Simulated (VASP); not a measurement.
A run of VASP 6.6.1 is set up as follows.

INCAR

```
PREC = Accurate
ENCUT = 520
EDIFF = 1E-6
ISMEAR = -1
SIGMA = 0.05
LREAL = Auto
LASPH = True
NELM = 80
ALGO = Normal
ISIF = 2
LWAVE = False
LCHARG = False
GGA = PE
IVDW = 12
NBANDS = 130
```

The input KPOINTS:

```
Automatic mesh
0
Gamma
  3 3 3
```

Contents of POSCAR:

```
W16F
1.0
    6.3200000000      0.0000000000      0.0000000000
    0.0000000000      6.3200000000      0.0000000000
    0.0000000000      0.0000000000      6.3200000000
W F
16 1
Direct
    0.0005555380      0.0001916139      0.0020689873
    0.4985185127      0.0001903481      0.0020811709
    0.0044337025      0.5001990506      0.0046142405
    0.0284710443      0.0001849684      0.4792295886
    0.2495384494      0.2550683544      0.2452509494
    0.4946822785      0.5001981013      0.0045835443
    0.4704713608      0.0001840190      0.4790712025
    0.7495539557      0.2512194620      0.2477625000
    0.0005265823      0.5001844937      0.4985191456
    0.2495373418      0.7453112342      0.2452373418
    0.2495715190      0.2511882911      0.7513466772
    0.4985520570      0.5001840190      0.4984909810
    0.7495534810      0.7491783228      0.2477674051
    0.7495693038      0.2792200949      0.7707300633
    0.2495708861      0.7492082278      0.7513337025
    0.7495686709      0.7212362342      0.7706607595
    0.7494212025      0.0002500000      0.6249050633
```

Potentials or basis: VASP PAW PBE potentials, release 64 (W_sv, F).

Command:

```console
$ cat potpaw_PBE.64/W_sv/POTCAR potpaw_PBE.64/F/POTCAR > POTCAR
$ mpirun -np 1 vasp_std > vasp.out
```

Problem. Estimate the band gap on the k mesh.

Solution. Zero (an odd number of electrons rules out a gap without spin polarisation).

Problem. What does it give for the largest force?

Solution. 0.137 eV/Å.

Stress tensor (GPa, compression positive):
```
13.96  0.00  0.01
 0.00 13.96  0.01
 0.01  0.01 16.01
```

Caveat: spin-orbit coupling is left out, which moves the levels of the heavy elements.

Timing: the PBE+D3(BJ) single point behind this (17 atoms in its input) took 7.7 min of wall time on one MPI rank of AMD EPYC 9R45 (Zen 5). The host was shared, so the time is rough.
